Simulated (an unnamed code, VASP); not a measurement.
# One calculation of Cr, two programs

```
Cr
1.0
     2.91937    0.00000    0.00000
     0.00000    2.91937    0.00000
     0.00000    0.00000    2.91937
Cr
2
Cartesian
  0.0000 0.0000 0.0000
  1.4597 1.4597 1.4597
```

Alike in both runs: task single point; functional r2SCAN; k mesh 16 × 16 × 16; occupations gaussian, width 0.05 eV; collinear spin.

|  | VASP | unnamed code |
| --- | --- | --- |
| version | VASP 6.6.1 | unnamed code |
| potentials or method | VASP PAW PBE potentials, release 64 (Cr_pv) | scalar-relativistic, plane waves, PAW |
| plane-wave cutoff (eV) | 520 | 500 |
| valence electrons in the cell | 24 | 28 |

```csv
,VASP,unnamed code,unnamed code less VASP
gap on the k mesh at the Fermi level (eV),none,none,-
pressure (GPa),5.5,5.0,-0.50
net moment per atom (μB),0.00,0.00,0.000
size of the moment on the site where the two differ most (μB),2.51,2.33,-0.176
```

VASP's potentials were made for PBE, not for r2SCAN. Site moments also hang on the region over which each program counts them. A gap of «none» marks a metal or a gap that the smearing closes. The functional is the same, so the differences come from potentials, cutoffs and numerics. VASP's potentials hold 24 valence electrons a cell and the unnamed code's 28, so a difference there can come from the potentials and not from the codes. The unnamed code's warnings: stability check not made.

Time and hardware:

|  | VASP | unnamed code |
| --- | --- | --- |
| wall time | not given | 41 s |
| run on | 1 core | 1 thread |
| processor | virtual AMD Turin | Arm Neoverse N1 |
| launch command | `mpirun -np 1 vasp_std > vasp.out` | `dft run input.yaml --threads 1 --pin off --max-ram 2560MiB --backend cpu --events-out ev --progress --plain --runs-dir out` |

Each time is that of a single run on a host shared with other jobs, which can slow it. A run may also have computed things that aren't shown. The unnamed code was a development build.
